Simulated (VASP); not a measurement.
# MnRhCl (P4/nmm) in VASP: single point with LDA

Aim: the single point of MnRhCl with LDA.

Program: VASP 6.6.1. These are calculated values, not measurements. Logs are shortened: lines on timing, memory, paths and dates and some standing lists are left out, and cuts for length are marked.

### 1 The cell of the first run

Symmetry: P4/nmm, No. 129, tetragonal system. The conventional cell has a = 4.005 Å, b = 4.005 Å, c = 6.597 Å, α = 90.00°, β = 90.00°, γ = 90.00°. Cl (site symmetry 4mm) has 6 Mn at 2.93 to 3.67 Å and 4 Rh at 3.04 Å and 4 Cl at 3.47 Å within 3.9 Å. Mn (site symmetry 4mm) has 4 Rh at 2.43 Å and 5 Cl at 2.93 to 2.98 Å within 3.2 Å. Rh (site symmetry -4m2) has 4 Mn at 2.43 Å and 4 Rh at 2.83 Å and 4 Cl at 3.04 Å within 3.2 Å.

### 2 Single point, LDA

Input file INCAR:

```
SYSTEM = MnRhCl
ALGO     = Normal         ! electronic algorithm
EDIFF    = 1E-6           ! SCF threshold, eV
ENCUT    = 520            ! plane-wave cutoff, eV
ISIF     = 2              ! what is computed and relaxed
ISMEAR   = -1             ! smearing method
LASPH    = .True.         ! aspherical terms in the spheres
LCHARG   = .False.        ! write CHGCAR
LREAL    = .False.        ! projectors in reciprocal space
LWAVE    = .False.        ! write WAVECAR
NBANDS   = 44             ! bands
NELM     = 80             ! most SCF steps
PREC     = Accurate       ! precision mode
SIGMA    = 0.1            ! smearing width, eV
```

Input file KPOINTS:

```
k-points
0
Gamma
  5 5 3
  0 0 0
```

Input file POSCAR:

```
MnRhCl
1.0
    4.0050990000      0.0000000000      0.0000000000
    0.0000000000      4.0050990000      0.0000000000
    0.0000000000      0.0000000000      6.5973840000
Cl Mn Rh
2 2 2
Direct
    0.2500000000      0.2500000000      0.6526000000
    0.7500000000      0.7500000000      0.3474000000
    0.2500000000      0.2500000000      0.2091000000
    0.7500000000      0.7500000000      0.7909000000
    0.7500000000      0.2500000000      0.0000000000
    0.2500000000      0.7500000000      0.0000000000
```

Potentials or basis: VASP PAW LDA potentials, release 64 (Cl, Mn_pv, Rh_pv).

Launch:

```sh
> cat potpaw_LDA.64/Cl/POTCAR potpaw_LDA.64/Mn_pv/POTCAR potpaw_LDA.64/Rh_pv/POTCAR > POTCAR
> mpirun -np 1 vasp_std > vasp.out
```

OUTCAR:

```text
SYSTEM = MnRhCl
   EDIFF = 1E-6
   ENCUT = 520
   ISIF = 2
   ISMEAR = -1
   LASPH = .True.
   LREAL = .False.
   NELM = 80
   PREC = Accurate

 ion  position               nearest neighbor table
   1  0.250  0.250  0.653-
   2  0.750  0.750  0.347-
   3  0.250  0.250  0.209-   5 2.43   6 2.43   6 2.43   5 2.43
   4  0.750  0.750  0.791-   5 2.43   6 2.43   5 2.43   6 2.43
   5  0.750  0.250  0.000-   3 2.43   4 2.43   4 2.43   3 2.43   6 2.83   6 2.83   6 2.83   6 2.83

   6  0.250  0.750  0.000-   3 2.43   4 2.43   3 2.43   4 2.43   5 2.83   5 2.83   5 2.83   5 2.83

  LATTYP: Found a simple tetragonal cell.
 ALAT       =     4.0050990000
 C/A-ratio  =     1.6472461729

  Lattice vectors:

 A1 = (   4.0050990000,   0.0000000000,   0.0000000000)
 A2 = (   0.0000000000,   4.0050990000,   0.0000000000)
 A3 = (   0.0000000000,   0.0000000000,   6.5973840000)

Analysis of symmetry for initial positions (statically):
=====================================================================
 Subroutine PRICEL returns:
 Original cell was already a primitive cell.

 Routine SETGRP: Setting up the symmetry group for a
 simple tetragonal supercell.

 Subroutine GETGRP returns: Found 16 space group operations
 (whereof  4 operations were pure point group operations)
 out of a pool of 16 trial point group operations.

The static configuration has the point symmetry C_2h.
 The point group associated with its full space group is D_4h.

Analysis of symmetry for dynamics (positions and initial velocities):
=====================================================================
 Subroutine PRICEL returns:
 Original cell was already a primitive cell.

 Routine SETGRP: Setting up the symmetry group for a
 simple tetragonal supercell.

 Subroutine GETGRP returns: Found 16 space group operations
 (whereof  4 operations were pure point group operations)
 out of a pool of 16 trial point group operations.

The dynamic configuration has the point symmetry C_2h.
 The point group associated with its full space group is D_4h.

 Subroutine INISYM returns: Found 16 space group operations
 (whereof  4 operations are pure point group operations),
 and found     1 'primitive' translations

----------------------------------------------------------------------------------------

                                     Primitive cell

  volume of cell :     105.8274

  direct lattice vectors                    reciprocal lattice vectors
     4.005099000  0.000000000  0.000000000     0.249681718  0.000000000  0.000000000
     0.000000000  4.005099000  0.000000000     0.000000000  0.249681718  0.000000000
     0.000000000  0.000000000  6.597384000     0.000000000  0.000000000  0.151575230

  length of vectors
     4.005099000  4.005099000  6.597384000     0.249681718  0.249681718  0.151575230

  position of ions in fractional coordinates (direct lattice)
     0.250000000  0.250000000  0.652600000
     0.750000000  0.750000000  0.347400000
     0.250000000  0.250000000  0.209100000
     0.750000000  0.750000000  0.790900000
     0.750000000  0.250000000  0.000000000
     0.250000000  0.750000000  0.000000000

  ion indices of the primitive-cell ions
   primitive index   ion index
                 1           1
                 2           2
                 3           3
                 4           4
                 5           5
                 6           6

----------------------------------------------------------------------------------------

 KPOINTS: k-points

Automatic generation of k-mesh.
 Grid dimensions read from file:
 generate k-points for:    5    5    3

 Generating k-lattice:

  Cartesian coordinates                     Fractional coordinates (reciprocal lattice)
     0.049936344  0.000000000  0.000000000     0.200000000  0.000000000  0.000000000
     0.000000000  0.049936344  0.000000000     0.000000000  0.200000000  0.000000000
     0.000000000  0.000000000  0.050525077     0.000000000  0.000000000  0.333333333

  Length of vectors
     0.049936344  0.049936344  0.050525077

  Shift w.r.t. Gamma in fractional coordinates (k-lattice)
     0.000000000  0.000000000  0.000000000

 Subroutine IBZKPT returns following result:
 ===========================================

 Found     12 irreducible k-points:

 Following reciprocal coordinates:
            Coordinates               Weight
  0.000000  0.000000  0.000000      1.000000
  0.200000  0.000000  0.000000      4.000000
  0.400000  0.000000  0.000000      4.000000
  0.200000  0.200000  0.000000      4.000000
  0.400000  0.200000  0.000000      8.000000
  0.400000  0.400000  0.000000      4.000000
  0.000000  0.000000  0.333333      2.000000
  0.200000  0.000000  0.333333      8.000000
  0.400000  0.000000  0.333333      8.000000
  0.200000  0.200000  0.333333      8.000000
  0.400000  0.200000  0.333333     16.000000
  0.400000  0.400000  0.333333      8.000000
   k-points           NKPTS =     12   k-points in BZ     NKDIM =     12   number of bands    NBANDS=     44
   number of dos      NEDOS =    301   number of ions     NIONS =      6
   total plane-waves  NPLWV =  45000
   dimension x,y,z NGX =    30 NGY =   30 NGZ =   50
   dimension x,y,z NGXF=    60 NGYF=   60 NGZF=  100
   ions per type =               2   2   2
   NGX,Y,Z   is equivalent  to a cutoff of  12.45, 12.45, 12.60 a.u.
   NGXF,Y,Z  is equivalent  to a cutoff of  24.91, 24.91, 25.20 a.u.
 SYSTEM =  MnRhCl
   PREC   = accura    normal or accurate (medium, high low for compatibility)
   ISTART =      0    job   : 0-new  1-cont  2-samecut
   ICHARG =      2    charge: 1-file 2-atom 10-const
   ISPIN  =      1    spin polarized calculation?
   LNONCOLLINEAR =      F non collinear calculations
   LSORBIT =      F    spin-orbit coupling
   LASPH  =      T    aspherical Exc in radial PAW
   ENCUT  =  520.0 eV  38.22 Ry    6.18 a.u.   7.45  7.45 12.27*2*pi/ulx,y,z
   NELM   =     80;   NELMIN=  2; NELMDL= -5     # of ELM steps
   EDIFF  = 0.1E-05   stopping-criterion for ELM
   LREAL  =      F    real-space projection
   EDIFFG = 0.1E-04   stopping-criterion for IOM
   NSW    =      0    number of steps for IOM
   IBRION =     -1    ionic relax: 0-MD 1-quasi-New 2-CG
   NFREE  =      0    steps in history (QN), initial steepest desc. (CG)
   ISIF   =      2    stress and relaxation
   ISYM   =      2    0-nonsym 1-usesym 2-fastsym
   POTIM  = 0.5000    time-step for ionic-motion
   TEBEG  =    0.0;   TEEND  =   0.0 temperature during run
   PSTRESS=    0.0 pullay stress
   NELECT =      70.0000    total number of electrons
   NUPDOWN=      -1.0000    fix difference up-down
   EMIN   =  10.00;   EMAX   =-10.00  energy-range for DOS
   EFERMI =   0.00;   METHOD = LEGACY
   ISMEAR =    -1;   SIGMA  =   0.10  broadening in eV -4-tet -1-fermi 0-gaus
   EFERMI_NEDOS =   21; number of points for ismear=-14 and -15
   IALGO  =     38    algorithm
   IMIX   =      4    mixing-type and parameters
     AMIX     =   0.40;   BMIX     =  1.00
     AMIX_MAG =   1.60;   BMIX_MAG =  1.00
  volume/ion in A,a.u.               =      17.64       119.03
  Fermi-wavevector in a.u.,A,eV,Ry     =   1.426400  2.695506 27.682656  2.034618
  Thomas-Fermi vector in A             =   2.546681
   LORBIT       =      0    0 simple, 1 ext, 2 COOP (PROOUT), +10 PAW based schemes
   GGA     = CA    functional components
   LHFCALC =     F    Hartree Fock is set to
   AEXX    =    0.0000 exact exchange contribution
   IVDW    =     0    specifies the selected vdW correction
   LEPSILON=     F    determine dielectric tensor
   LRPA    =     F    only Hartree local field effects (RPA)
 non-spin polarized calculation
  energy-cutoff  :      520.00
  volume of cell :      105.83
 maximum number of plane-waves:      2897
 NGX is ok and might be reduce to    30
   NGX = 15   NGY = 15   NGZ = 25

 number of electron      70.0000018 magnetization

 Free energy of the ion-electron system (eV)
  ---------------------------------------------------
  ext. energy  EPLUGINS =         0.00000000
  ---------------------------------------------------
  free energy    TOTEN  =       -38.20493493 eV

  energy without entropy =      -37.72461081  energy(sigma->0) =      -37.96477287

 E-fermi :   6.2993     XC(G=0): -11.4890

 val. band max:        6.2885894224   @ k =   0.4000   0.2000   0.0000
 cond. band min:       6.3046526710   @ k =   0.0000   0.0000   0.0000
 fundamental gap:      0.0160632486
 Fermi energy:         6.2993466093

 k-point     1 :       0.0000    0.0000    0.0000
  band No.  band energies     occupation
      1     -41.4777      2.00000
      2     -41.4777      2.00000
      3     -41.4455      2.00000
      4     -41.4455      2.00000
      5     -41.4092      2.00000
      6     -41.3873      2.00000
[... 36 lines left out ...]
     43      11.4195      0.00000
     44      11.5164      0.00000

 k-point     2 :       0.2000    0.0000    0.0000
  band No.  band energies     occupation
      1     -41.4738      2.00000
      2     -41.4695      2.00000
      3     -41.4478      2.00000
      4     -41.4466      2.00000
      5     -41.4137      2.00000
      6     -41.3929      2.00000
[... 36 lines left out ...]
     43      10.1835      0.00000
     44      11.8057      0.00000

 k-point     3 :       0.4000    0.0000    0.0000
  band No.  band energies     occupation
      1     -41.4646      2.00000
      2     -41.4547      2.00000
      3     -41.4514      2.00000
      4     -41.4463      2.00000
      5     -41.4207      2.00000
      6     -41.4092      2.00000
[... 36 lines left out ...]
     43       9.7880      0.00000
     44      11.0502      0.00000

 k-point     4 :       0.2000    0.2000    0.0000
  band No.  band energies     occupation
      1     -41.4767      2.00000
      2     -41.4566      2.00000
      3     -41.4525      2.00000
      4     -41.4456      2.00000
      5     -41.4184      2.00000
      6     -41.3973      2.00000
[... 318 lines left out ...]
     43       9.9420      0.00000
     44      10.6685      0.00000

 k-point    11 :       0.4000    0.2000    0.3333
  band No.  band energies     occupation
      1     -41.4702      2.00000
      2     -41.4599      2.00000
      3     -41.4441      2.00000
      4     -41.4412      2.00000
      5     -41.4253      2.00000
      6     -41.4112      2.00000
[... 36 lines left out ...]
     43       9.9699      0.00000
     44      11.0589      0.00000

 k-point    12 :       0.4000    0.4000    0.3333
  band No.  band energies     occupation
      1     -41.4696      2.00000
      2     -41.4642      2.00000
      3     -41.4446      2.00000
      4     -41.4386      2.00000
      5     -41.4261      2.00000
      6     -41.4172      2.00000
[... 36 lines left out ...]
     43      10.2229      0.00000
     44      10.2496      0.00000

------------------------ aborting loop because EDIFF is reached ----------------------------------------

  FORCE on cell =-STRESS in cart. coord.  units (eV):
  Direction    XX          YY          ZZ          XY          YZ          ZX
  --------------------------------------------------------------------------------------
  -------------------------------------------------------------------------------------
  Total       -9.2157643     -9.2157643     -6.8504987      0.0000000      0.0000000     -0.0000000
  in kB     -139.5223131   -139.5223131   -103.7133102      0.0000000      0.0000000     -0.0000000
  external PRESSURE =    -127.5859788 kB  Pullay stress =       0.0000000 kB

 VOLUME and BASIS-vectors are now :
 -----------------------------------------------------------------------------
  energy-cutoff  :      520.00
  volume of cell :      105.83
      direct lattice vectors                 reciprocal lattice vectors
     4.005099000  0.000000000  0.000000000     0.249681718  0.000000000  0.000000000
     0.000000000  4.005099000  0.000000000     0.000000000  0.249681718  0.000000000
     0.000000000  0.000000000  6.597384000     0.000000000  0.000000000  0.151575230

 POSITION                                       TOTAL-FORCE (eV/Angst)
 -----------------------------------------------------------------------------------
      1.00127      1.00127      4.30545        -0.000000      0.000000     -0.874616
      3.00382      3.00382      2.29193        -0.000000     -0.000000      0.874616
      1.00127      1.00127      1.37951        -0.000000      0.000000     -0.679986
      3.00382      3.00382      5.21787        -0.000000      0.000000      0.679986
      3.00382      1.00127      0.00000         0.000000     -0.000000      0.000000
      1.00127      3.00382      0.00000         0.000000     -0.000000     -0.000000
 -----------------------------------------------------------------------------------
    total drift:                                0.000000      0.000000     -0.000000

  FREE ENERGIE OF THE ION-ELECTRON SYSTEM (eV)
  ---------------------------------------------------
  free  energy   TOTEN  =       -38.2049349299 eV

  energy  without entropy=      -37.7246108093  energy(sigma->0) =      -37.96477287
```

It took 88 s on 1 thread of Intel Xeon Platinum 8488C (Sapphire Rapids), shared host; peak memory 0.19 GiB.

What came out:

```yaml
Free_energy: -38.2049 eV
Pressure: -12.8 GPa
Largest_force: 0.875 eV/Å
Band_gap_on_the_k_mesh: zero (band 35 reaches 6.38 eV, above the bottom of band 36 at 6.25 eV)
```

Forces on the atoms (eV/Å):
```
Cl   0.000  0.000 -0.875
Cl   0.000  0.000  0.875
Mn   0.000  0.000 -0.680
Mn   0.000  0.000  0.680
Rh   0.000  0.000  0.000
Rh   0.000  0.000  0.000
```

Stress tensor (GPa, compression positive):
```
-13.95   0.00   0.00
  0.00 -13.95   0.00
  0.00   0.00 -10.37
```

Levels at points of the mesh, in eV from the Fermi level:
| k point | band 31 | band 32 | band 33 | band 34 | band 35 | band 36 | band 37 | band 38 | band 39 | band 40 |
| --- | --- | --- | --- | --- | --- | --- | --- | --- | --- | --- |
| (0.00, 0.00, 0.00) | -0.77 | -0.68 | -0.40 | -0.40 | -0.04 | 0.01 | 0.21 | 0.25 | 0.29 | 0.29 |

Caveat: the run has no spin polarisation.
